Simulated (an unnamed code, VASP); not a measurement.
# Two plane-wave programs on SiRu

```
Si Ru
1.0
     2.91612    0.00000    0.00000
     0.00000    2.91612    0.00000
     0.00000    0.00000    2.91612
Si Ru
1 1
Direct
  0.50000 0.50000 0.50000
  0.00000 0.00000 0.00000
```

Alike in both runs: task single point; functional PBE; dispersion D3(BJ); k mesh 6 × 6 × 6; occupations gaussian, width 0.1 eV; no spin polarisation.

|  | VASP | unnamed code |
| --- | --- | --- |
| version | VASP 6.6.1 | unnamed code |
| potentials or method | VASP PAW PBE potentials, release 64 (Si, Ru_pv), cutoff 500 eV | scalar-relativistic, plane waves, PAW |
| valence electrons in the cell | 18 | 20 |

VASP gave:

```
gap on the k mesh at the Fermi level (eV) : none
pressure (GPa)                            : -1.9
```

Problem. What did the unnamed code give for the same quantities?

Solution. gap on the k mesh at the Fermi level (eV): none; pressure (GPa): -2.0.

A gap of «none» marks a metal or a gap that the smearing closes. VASP's potentials hold 18 valence electrons a cell and the unnamed code's 20, so a difference there can come from the potentials and not from the codes.

How long it took:

- unnamed code: 0.39 s of wall time on 2 threads of an Intel Xeon Platinum 8488C (Sapphire Rapids), started by `dft run input.yaml --threads 2 --pin off --max-ram 5120MiB --backend cpu --events-out ev --progress --plain --runs-dir out`.

Each time is that of a single run on a shared host, so it is rough. A run may also have computed things that aren't shown. The unnamed code was a development build.
